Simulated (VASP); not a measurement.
# HC12 in VASP: single point with PBE+D3(BJ)

Aim: the single point of HC12 with PBE+D3(BJ).

Program: VASP 6.6.1. These are calculated values, not measurements. Logs are shortened: lines on timing, memory, paths and dates and some standing lists are left out, and cuts for length are marked.

## 1. The cell of the first run

The cell holds a slab with vacuum, 13 atoms: a = 4.931 Å, b = 4.010 Å, c = 21.601 Å, α = 90.00°, β = 90.00°, γ = 90.00°.

## 2. Single point, PBE+D3(BJ), collinear spin

INCAR reads:

```
PREC = Accurate
ENCUT = 520
EDIFF = 1E-6
ISMEAR = 0
SIGMA = 0.05
LREAL = False
LASPH = True
NELM = 150
ALGO = Normal
ISIF = 2
LWAVE = False
LCHARG = True
ISPIN = 2
MAGMOM = 0 0 0 0 0 0 0 0 0 0 0 0 1
LORBIT = 11
LDIPOL = True
IDIPOL = 3
DIPOL = 0.5 0.5 0.299
GGA = PE
IVDW = 12
LVHAR = True
LVACPOTAV = True
NBANDS = 40
KPAR = 4
```

KPOINTS reads:

```
Automatic mesh
0
Gamma
  6 7 1
```

POSCAR reads:

```
HC12
1.0
    4.9311586502      0.0000000000      0.0000000000
    0.0000000000      4.0098697767      0.0000000000
    0.0000000000      0.0000000000     21.6014232414
C H
12 1
Direct
    0.2500000000      0.3776970832      0.1851729840
    0.7500000000      0.3776970832      0.1851729840
    0.0000000000      0.4720802753      0.2130426460
    0.5000000000      0.4720802753      0.2130426460
    0.0000000000      0.6609562027      0.2688143161
    0.5000000000      0.6609562027      0.2688143161
    0.2500000000      0.7503681903      0.2962457608
    0.7500000000      0.7503681903      0.2962457608
    0.2500000000      0.9412921293      0.3552728042
    0.7500000000      0.9412921293      0.3552728042
    0.0000000000      0.0234303656      0.3796705036
    0.5000000000      0.0234303656      0.3796705036
    0.0833333333      0.0234303656      0.4954036186
```

Potentials or basis: VASP PAW PBE potentials, release 64 (C, H).

On the command line:

```console
cat potpaw_PBE.64/C/POTCAR potpaw_PBE.64/H/POTCAR > POTCAR
mpirun -np 4 vasp_std > vasp.out
```

OUTCAR:

```text
PREC = Accurate
   ENCUT = 520
   EDIFF = 1E-6
   ISMEAR = 0
   LREAL = False
   LASPH = True
   NELM = 150
   ISIF = 2
   ISPIN = 2
   LORBIT = 11
   GGA = PE
   IVDW = 12
 IVDW          = 12

 ion  position               nearest neighbor table
   1  0.250  0.378  0.185-   3 1.42   4 1.42
   2  0.750  0.378  0.185-   3 1.42   4 1.42
   3  0.000  0.472  0.213-   5 1.42   2 1.42   1 1.42
   4  0.500  0.472  0.213-   6 1.42   2 1.42   1 1.42
   5  0.000  0.661  0.269-   7 1.41   8 1.41   3 1.42
   6  0.500  0.661  0.269-   7 1.41   8 1.41   4 1.42
   7  0.250  0.750  0.296-   5 1.41   6 1.41   9 1.49
   8  0.750  0.750  0.296-   5 1.41   6 1.41  10 1.49
   9  0.250  0.941  0.355-  11 1.38  12 1.38   7 1.49
  10  0.750  0.941  0.355-  11 1.38  12 1.38   8 1.49
  11  0.000  0.023  0.380-   9 1.38  10 1.38
  12  0.500  0.023  0.380-   9 1.38  10 1.38
  13  0.083  0.023  0.495-

  LATTYP: Found a simple orthorhombic cell.
 ALAT       =     4.0098697767
 B/A-ratio  =     1.2297553100
 C/A-ratio  =     5.3870635318

  Lattice vectors:

 A1 = (   0.0000000000,  -4.0098697767,   0.0000000000)
 A2 = (   4.9311586502,   0.0000000000,   0.0000000000)
 A3 = (   0.0000000000,   0.0000000000,  21.6014232414)

Analysis of symmetry for initial positions (statically):
=====================================================================
 Subroutine PRICEL returns:
 Original cell was already a primitive cell.

 Routine SETGRP: Setting up the symmetry group for a
 simple orthorhombic supercell.

 Subroutine GETGRP returns: Found  1 space group operations
 (whereof  1 operations were pure point group operations)
 out of a pool of  8 trial point group operations.

The static configuration has the point symmetry C_1 .

Analysis of symmetry for dynamics (positions and initial velocities):
=====================================================================
 Subroutine PRICEL returns:
 Original cell was already a primitive cell.

 Routine SETGRP: Setting up the symmetry group for a
 simple orthorhombic supercell.

 Subroutine GETGRP returns: Found  1 space group operations
 (whereof  1 operations were pure point group operations)
 out of a pool of  8 trial point group operations.

The dynamic configuration has the point symmetry C_1 .

Analysis of structural, dynamic, and magnetic symmetry:
=====================================================================
 Subroutine PRICEL returns:
 Original cell was already a primitive cell.

 Routine SETGRP: Setting up the symmetry group for a
 simple orthorhombic supercell.

 Subroutine GETGRP returns: Found  1 space group operations
 (whereof  1 operations were pure point group operations)
 out of a pool of  8 trial point group operations.

The overall configuration has the point symmetry C_1 .

 Subroutine INISYM returns: Found  1 space group operations
 (whereof  1 operations are pure point group operations),
 and found     1 'primitive' translations

----------------------------------------------------------------------------------------

                                     Primitive cell

  volume of cell :     427.1315

  direct lattice vectors                    reciprocal lattice vectors
     4.931158650  0.000000000  0.000000000     0.202792096  0.000000000  0.000000000
     0.000000000  4.009869777  0.000000000     0.000000000  0.249384657  0.000000000
     0.000000000  0.000000000 21.601423241     0.000000000  0.000000000  0.046293246

  length of vectors
     4.931158650  4.009869777 21.601423241     0.202792096  0.249384657  0.046293246

  position of ions in fractional coordinates (direct lattice)
     0.250000000  0.377697083  0.185172984
     0.750000000  0.377697083  0.185172984
     0.000000000  0.472080275  0.213042646
     0.500000000  0.472080275  0.213042646
     0.000000000  0.660956203  0.268814316
     0.500000000  0.660956203  0.268814316
     0.250000000  0.750368190  0.296245761
     0.750000000  0.750368190  0.296245761
     0.250000000  0.941292129  0.355272804
     0.750000000  0.941292129  0.355272804
     0.000000000  0.023430366  0.379670504
     0.500000000  0.023430366  0.379670504
     0.083333333  0.023430366  0.495403619

  ion indices of the primitive-cell ions
   primitive index   ion index
                 1           1
                 2           2
                 3           3
                 4           4
                 5           5
                 6           6
                 7           7
                 8           8
[... 37 lines left out ...]
  0.500000  0.000000  0.000000      1.000000
  0.000000  0.142857  0.000000      2.000000
  0.166667  0.142857  0.000000      2.000000
[... 14 lines left out ...]
 -0.333333  0.428571  0.000000      2.000000
  0.500000  0.428571  0.000000      2.000000
   k-points           NKPTS =     22   k-points in BZ     NKDIM =     22   number of bands    NBANDS=     40
   number of dos      NEDOS =    301   number of ions     NIONS =     13
   total plane-waves  NPLWV = 194400
   dimension x,y,z NGX =    40 NGY =   30 NGZ =  162
   dimension x,y,z NGXF=    80 NGYF=   60 NGZF=  324
   ions per type =              12   1
   NGX,Y,Z   is equivalent  to a cutoff of  13.49, 12.44, 12.47 a.u.
   NGXF,Y,Z  is equivalent  to a cutoff of  26.97, 24.88, 24.94 a.u.
 SYSTEM =  unknown system
   PREC   = accura    normal or accurate (medium, high low for compatibility)
   ISTART =      0    job   : 0-new  1-cont  2-samecut
   ICHARG =      2    charge: 1-file 2-atom 10-const
   ISPIN  =      2    spin polarized calculation?
   LNONCOLLINEAR =      F non collinear calculations
   LSORBIT =      F    spin-orbit coupling
   LASPH  =      T    aspherical Exc in radial PAW
   ENCUT  =  520.0 eV  38.22 Ry    6.18 a.u.   9.17  7.46 40.16*2*pi/ulx,y,z
   NELM   =    150;   NELMIN=  2; NELMDL= -5     # of ELM steps
   EDIFF  = 0.1E-05   stopping-criterion for ELM
   LREAL  =      F    real-space projection
   EDIFFG = 0.1E-04   stopping-criterion for IOM
   NSW    =      0    number of steps for IOM
   IBRION =     -1    ionic relax: 0-MD 1-quasi-New 2-CG
   NFREE  =      0    steps in history (QN), initial steepest desc. (CG)
   ISIF   =      2    stress and relaxation
   ISYM   =      2    0-nonsym 1-usesym 2-fastsym
   POTIM  = 0.5000    time-step for ionic-motion
   TEBEG  =    0.0;   TEEND  =   0.0 temperature during run
   PSTRESS=    0.0 pullay stress
   NELECT =      49.0000    total number of electrons
   NUPDOWN=      -1.0000    fix difference up-down
   EMIN   =  10.00;   EMAX   =-10.00  energy-range for DOS
   EFERMI =   0.00;   METHOD = LEGACY
   ISMEAR =     0;   SIGMA  =   0.05  broadening in eV -4-tet -1-fermi 0-gaus
   EFERMI_NEDOS =   21; number of points for ismear=-14 and -15
   IALGO  =     38    algorithm
   IMIX   =      4    mixing-type and parameters
     AMIX     =   0.40;   BMIX     =  1.00
     AMIX_MAG =   1.60;   BMIX_MAG =  1.00
  volume/ion in A,a.u.               =      32.86       221.73
  Fermi-wavevector in a.u.,A,eV,Ry     =   0.795462  1.503206  8.609228  0.632760
  Thomas-Fermi vector in A             =   1.901795
   LORBIT       =     11    0 simple, 1 ext, 2 COOP (PROOUT), +10 PAW based schemes
   GGA     = PE    functional components
   LHFCALC =     F    Hartree Fock is set to
   AEXX    =    0.0000 exact exchange contribution
   IVDW    =    12    specifies the selected vdW correction
   LEPSILON=     F    determine dielectric tensor
   LRPA    =     F    only Hartree local field effects (RPA)
 spin polarized calculation
 Gauss-broadening in eV      SIGMA  =   0.05
  energy-cutoff  :      520.00
  volume of cell :      427.13
 maximum number of plane-waves:     11558
 NGX is ok and might be reduce to    40

 dipolmoment           0.000000      0.000000      0.196714 electrons x Angstroem

 number of electron      49.0000007 magnetization       0.9501738

 dipolmoment           0.000000      0.000000     -0.021490 electrons x Angstroem

 Free energy of the ion-electron system (eV)
  ---------------------------------------------------
  ext. energy  EPLUGINS =         0.00000000
  ---------------------------------------------------
  free energy    TOTEN  =       -99.90637988 eV

  energy without entropy =      -99.90205093  energy(sigma->0) =      -99.90421541

 E-fermi :  -2.5702     XC(G=0):  -3.5330

 val. band max:       -2.5839386855   @ k =   0.0000   0.2857   0.0000
 cond. band min:      -2.5469738448   @ k =   0.0000   0.0000   0.0000
 fundamental gap:      0.0369648406
 Fermi energy:        -2.5702387942

 spin component 1

 k-point     1 :       0.0000    0.0000    0.0000
  band No.  band energies     occupation
      1     -21.6523      1.00000
      2     -20.0161      1.00000
      3     -17.6414      1.00000
      4     -17.4932      1.00000
      5     -17.3694      1.00000
      6     -15.8165      1.00000
[... 847 lines left out ...]
     35       4.8722      0.00000
     36       4.9450      0.00000
 Fermi energy:        -2.5702387942

 spin component 2

 k-point     1 :       0.0000    0.0000    0.0000
  band No.  band energies     occupation
      1     -21.6486      1.00000
      2     -20.0083      1.00000
      3     -17.6392      1.00000
      4     -17.4890      1.00000
      5     -17.3645      1.00000
      6     -15.7975      1.00000
[... 847 lines left out ...]
     35       4.8955      0.00000
     36       4.9925      0.00000
 [bands above 36 left out]

------------------------ aborting loop because EDIFF is reached ----------------------------------------

 Edisp (eV)   -1.32922

 E8    (eV) :    -0.3935

  FORCE on cell =-STRESS in cart. coord.  units (eV):
  Direction    XX          YY          ZZ          XY          YZ          ZX
  --------------------------------------------------------------------------------------
  -------------------------------------------------------------------------------------
  Total       1.41643    -1.55950    -3.51797     0.04897    -0.61021    -0.38341
  in kB       5.31307    -5.84971   -13.19598     0.18369    -2.28889    -1.43819
  external pressure =       -4.58 kB  Pullay stress =        0.00 kB

 VOLUME and BASIS-vectors are now :
 -----------------------------------------------------------------------------
  energy-cutoff  :      520.00
  volume of cell :      427.13
      direct lattice vectors                 reciprocal lattice vectors
     4.931158650  0.000000000  0.000000000     0.202792096  0.000000000  0.000000000
     0.000000000  4.009869777  0.000000000     0.000000000  0.249384657  0.000000000
     0.000000000  0.000000000 21.601423241     0.000000000  0.000000000  0.046293246

 POSITION                                       TOTAL-FORCE (eV/Angst)
 -----------------------------------------------------------------------------------
      1.23279      1.51452      4.00000        -0.042214      1.227182      2.213799
      3.69837      1.51452      4.00000        -0.037750      1.189442      2.094956
      0.00000      1.89298      4.60202         0.001238     -1.778943     -3.171567
      2.46558      1.89298      4.60202         0.067068     -1.766108     -3.152687
      0.00000      2.65035      5.80677         0.049762      0.465386      1.121776
      2.46558      2.65035      5.80677         0.024254      0.465139      1.100476
      1.23279      3.00888      6.39933        -0.015615      0.375391      0.294012
      3.69837      3.00888      6.39933        -0.038909      0.354466      0.290284
      1.23279      3.77446      7.67440         0.013442     -0.132063     -0.228056
      3.69837      3.77446      7.67440        -0.134455     -0.127581     -0.164487
      0.00000      0.09395      8.20142         0.231972     -0.173480      0.649334
      2.46558      0.09395      8.20142         0.064560     -0.178349     -0.280448
      0.41093      0.09395     10.70142        -0.183353      0.079518     -0.767392
 -----------------------------------------------------------------------------------
    total drift:                                0.000002     -0.000000     -0.000103

  FREE ENERGIE OF THE ION-ELECTRON SYSTEM (eV)
  ---------------------------------------------------
  free  energy   TOTEN  =      -101.2356020548 eV

  energy  without entropy=     -101.2312730999  energy(sigma->0) =     -101.23343758

 vacuum level on the upper side and lower side of the slab         2.317         2.514

 total charge

# of ion       s       p       d       tot
------------------------------------------
    1        0.879   1.554   0.000   2.433
    2        0.879   1.555   0.000   2.435
    3        0.862   1.768   0.000   2.630
    4        0.862   1.768   0.000   2.630
    5        0.867   1.787   0.000   2.654
    6        0.867   1.788   0.000   2.654
    7        0.861   1.749   0.000   2.611
    8        0.861   1.750   0.000   2.611
    9        0.865   1.785   0.000   2.651
   10        0.865   1.786   0.000   2.651
   11        0.887   1.615   0.000   2.502
   12        0.890   1.621   0.000   2.511
   13        0.364   0.000   0.000   0.365
--------------------------------------------------
tot         10.811  20.526   0.000  31.337

 magnetization (x)

# of ion       s       p       d       tot
------------------------------------------
    1       -0.076  -0.367   0.000  -0.443
    2        0.074   0.372   0.000   0.446
    3        0.000  -0.001   0.000  -0.001
    4       -0.001  -0.003   0.000  -0.004
    5        0.003   0.014   0.000   0.016
    6       -0.002  -0.008   0.000  -0.011
    7        0.002   0.010   0.000   0.012
    8       -0.002  -0.014   0.000  -0.016
    9        0.001   0.006   0.000   0.007
   10        0.000   0.001   0.000   0.001
   11       -0.049  -0.338   0.000  -0.387
   12        0.060   0.368   0.000   0.429
   13        0.334  -0.000   0.000   0.334
--------------------------------------------------
tot          0.344   0.040   0.000   0.384
```

Wall time 13 min (4 MPI ranks of Oxide Virtual Turin-like, shared host); peak memory 0.96 GiB.

What came out:

```yaml
Free_energy: -101.2356 eV
Largest_force: 3.636 eV/Å
Net_moment: 0.95 μB per cell
Site_moments: C -0.44, +0.45, -0.00, +0.02, -0.01, +0.01, -0.02, +0.00, -0.39, +0.43 (each value once); H +0.33 μB
Valence_electrons_inside_the_program's_atomic_spheres: C 2.43, 2.44, 2.63, 2.65, 2.61, 2.50, 2.51 (each value once); H 0.36
Dispersion_energy_per_atom: -0.102 eV
```

Forces on the atoms (eV/Å):
```
C   -0.042  1.227  2.214
C   -0.038  1.189  2.095
C    0.001 -1.779 -3.172
C    0.067 -1.766 -3.153
C    0.050  0.465  1.122
C    0.024  0.465  1.100
C   -0.016  0.375  0.294
C   -0.039  0.354  0.290
C    0.013 -0.132 -0.228
C   -0.134 -0.128 -0.164
C    0.232 -0.173  0.649
C    0.065 -0.178 -0.280
H   -0.183  0.080 -0.767
```

Levels at points of the mesh, in eV from the Fermi level:
Spin up:
```
           k point  band 21  band 22  band 23  band 24  band 25  band 26  band 27  band 28  band 29  band 30
(0.00, 0.00, 0.00)    -2.28    -2.16    -1.93    -1.70     0.02     0.32     0.40     0.75     1.82     2.12
(0.50, 0.00, 0.00)    -2.85    -2.54    -2.29    -2.06    -1.66     0.21     0.66     2.39     2.66     4.93
```
Spin down:
| k point | band 21 | band 22 | band 23 | band 24 | band 25 | band 26 | band 27 | band 28 |
| --- | --- | --- | --- | --- | --- | --- | --- | --- |
| (0.00, 0.00, 0.00) | -2.16 | -1.93 | -1.77 | -0.02 | 0.29 | 0.42 | 0.47 | 1.79 |
| (0.50, 0.00, 0.00) | -2.56 | -2.34 | -2.13 | -1.78 | 0.20 | 0.52 | 1.81 | 2.47 |

Caveat: a moment this small can come from the mesh or the smearing.
